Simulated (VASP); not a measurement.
A run of VASP 6.6.1:

The input INCAR:

```
ALGO     = Normal         # electronic algorithm
EDIFF    = 1E-6           # SCF threshold, eV
ENCUT    = 500            # plane-wave cutoff, eV
GGA      = PE             # functional
GGA_COMPAT= False        
ISIF     = 2              # what is computed and relaxed
ISMEAR   = 0              # smearing method
LASPH    = True           # aspherical terms in the spheres
LCHARG   = False          # write CHGCAR
LREAL    = False          # projectors in reciprocal space
LWAVE    = False          # write WAVECAR
NBANDS   = 15             # bands
NELM     = 120            # most SCF steps
PREC     = Accurate       # precision mode
SIGMA    = 0.01           # smearing width, eV
```

KPOINTS

```
k-points
0
Gamma
  4 4 4
```

The input POSCAR:

```
SiS2
1.0
    1.6940342008      0.9780511019      6.1233811327
   -1.6940342008      0.9780511019      6.1233811327
    0.0000000000     -1.9561022037      6.1233811327
Si S
1 2
Direct
    0.0000000000      0.0000000000      0.0000000000
    0.2596321463      0.2596321463      0.2596321463
    0.7403678537      0.7403678537      0.7403678537
```

Potentials or basis: VASP PAW PBE potentials, release 64 (Si, S).

Launch:

```console
$ cat potpaw_PBE.64/Si/POTCAR potpaw_PBE.64/S/POTCAR > POTCAR
$ mpirun -np 1 vasp_std > vasp.out
```

Hardware: 1 thread of Intel Xeon 8259CL (shared host).

Q: How long does it take, and how much memory?

A: Wall time 64 s on 1 thread of Intel Xeon 8259CL (shared host), peak memory 0.3 GiB. Counts: scf iterations 12, k points 13.
